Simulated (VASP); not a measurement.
MgTeW3O12: electric field gradients with PBE

The system is MgTeW3O12.

```xyz
17
Lattice="5.1969 0.0000 0.0000 0.0393 5.7413 0.0000 0.0798 0.9684 7.7764" Properties=species:S:1:pos:R:3 pbc="T T T"
Mg    2.5871    0.9465    2.3339
Te    2.7191    3.6087    4.0973
W     0.0936    6.2542    4.1562
W     2.6199    3.1432    0.0042
W     5.1549    0.2161    0.0997
O     3.6157    1.2955    4.1503
O     4.5316    5.8971    1.8343
O     3.8869    5.4587    7.4022
O     4.4671    4.4476    4.3159
O     1.1888    4.2549    0.3928
O     3.1527    2.8153    1.7341
O     2.1112    3.7954    5.9426
O     4.1633    2.5697    7.3264
O     0.9807    1.8431    3.2979
O     1.5061    1.2232    0.4583
O     0.5564    0.8260    5.8963
O     1.7419    5.1582    3.4185
```

```json
{
  "Program": "VASP 6.6.1",
  "Task": "electric field gradients",
  "Functional": "PBE",
  "Potentials or basis": "VASP PAW PBE potentials, release 64 (Mg, Te, W_sv, O)",
  "Cutoff": "520 eV",
  "k mesh": "5 × 4 × 3",
  "Occupations": "fermi-dirac, width 0.15 eV",
  "Spin": "no spin polarisation",
  "Dipole correction": "no",
  "Further INCAR settings": "LREAL = Auto; ALGO = Normal; EDIFF = 1e-08; NBANDS = 75; ISYM = 0"
}
```

| Property | Result |
| --- | --- |
| Pressure | -3.7 GPa |
| Largest force | 1.218 eV/Å |
| Band gap on the k mesh | 1.67 eV (least direct gap 1.78 eV) |
| Largest electric field gradient by atom | Mg +10.0; Te -249.7; W +327.1, -347.0, -37.3; O +31.7, +33.2, +43.8, +103.6, +40.7, +36.3, +94.7, +33.8, +42.3, +40.6, +46.3, +96.8 V/Å² |

Forces on the atoms (eV/Å):
```
Mg  -0.020 -0.043 -0.019
Te   0.002  0.111  0.060
W   -0.167  0.732  0.753
W    0.016  1.202  0.197
W   -0.160  1.009  0.551
O    0.703 -0.396 -0.059
O    0.217  0.000 -0.794
O   -0.467 -0.614  0.226
O    0.134  0.254 -0.077
O    0.581 -0.453 -0.220
O   -0.174  0.017 -0.640
O    0.114  0.002  0.375
O    0.497 -0.700  0.264
O   -0.342 -0.591  0.252
O   -0.569 -0.438 -0.129
O   -0.296 -0.153 -0.745
O   -0.068  0.063  0.004
```

Stress tensor (GPa, compression positive):
```
-4.05 -0.07 -0.01
-0.07 -3.29  0.47
-0.01  0.47 -3.87
```

Levels at points of the mesh, in eV from the valence-band top:
| k point | band 58 | band 59 | band 60 | band 61 | band 62 | band 63 | band 64 | band 65 |
| --- | --- | --- | --- | --- | --- | --- | --- | --- |
| (0.00, 0.00, 0.00) | -1.10 | -0.93 | -0.80 | -0.31 | 1.67 | 2.26 | 2.48 | 2.90 |
| (0.00, 0.50, 0.00) | -1.14 | -1.05 | -1.02 | -0.11 | 2.50 | 2.64 | 2.68 | 3.02 |

Electric field gradients, principal values (V/Å²):
```csv
atom,least,middle,greatest (by size)
1 Mg,-1.279,-8.732,10.011
2 Te,103.741,145.990,-249.731
3 W,-36.555,-290.506,327.061
4 W,109.817,237.196,-347.013
5 W,4.665,32.605,-37.270
6 O,-12.855,-18.888,31.743
7 O,-6.085,-27.123,33.207
8 O,-12.552,-31.254,43.806
9 O,-29.066,-74.530,103.596
10 O,-9.834,-30.824,40.658
11 O,-8.276,-28.060,36.336
12 O,-33.983,-60.759,94.742
13 O,-0.256,-33.563,33.819
14 O,-19.894,-22.390,42.283
15 O,-10.349,-30.224,40.574
16 O,-14.920,-31.333,46.253
17 O,-21.530,-75.254,96.784
```

Wall time 17 min on 1 thread of Intel(R) Xeon(R) Platinum 8375C CPU @ 2.90GHz (Ice Lake), with other jobs on the host, peak memory 0.54 GiB.

Caveat: the cell stands under tension; without QUAD_EFG the Cq values of the log hold for a quadrupole moment of 1 mb, not for the nuclei; spin-orbit coupling is left out, which moves the levels of the heavy elements; forces of over 1 eV/Å act on the atoms, so gaps and moduli don't describe the material at rest. A k mesh can miss the band edges.
